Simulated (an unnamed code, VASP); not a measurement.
# Two plane-wave programs on CaF2

```
CELL_PARAMETERS angstrom
0.00000 2.66274 2.66274
2.66274 0.00000 2.66274
2.66274 2.66274 0.00000
ATOMIC_POSITIONS crystal
Ca 0.00000 0.00000 0.00000
F 0.25000 0.25000 0.25000
F 0.75000 0.75000 0.75000
```

Alike in both runs: functional LDA; k mesh 8 × 8 × 8; occupations gaussian, width 0.02 eV; no spin polarisation.

The unnamed code relaxed the structure, and its values are those at the end. VASP's run is a single point on that final structure, the one shown.

|  | VASP | unnamed code |
| --- | --- | --- |
| version | VASP 6.6.1 | unnamed code |
| potentials or method | VASP PAW LDA potentials, release 64 (Ca_sv, F), cutoff 600 eV | scalar-relativistic, plane waves, PAW |
| valence electrons in the cell | 24 | 24 |

```tsv
	VASP	unnamed code	unnamed code less VASP
gap on the k mesh at the Fermi level (eV)	7.36	7.38	+0.020
least direct gap on the mesh (eV)	7.63	7.65	+0.019
pressure (GPa)	0.5	0.0	-0.53
```

LDA's correlation is that of Perdew and Zunger in VASP and of Perdew and Wang (1992) in the unnamed code.

Time and hardware:

- unnamed code: 5.1 s of wall time on 4 threads of an Intel Xeon Platinum 8259CL (Skylake/Cascade Lake), started by `dft run input.yaml --threads 4 --pin off --max-ram 11264MiB --backend cpu --events-out ev --progress --plain --runs-dir out`.

Each run was timed once on a host shared with other jobs, which can slow it. The unnamed code's time covers its whole relaxation, of 7 steps. The unnamed code was a development build.
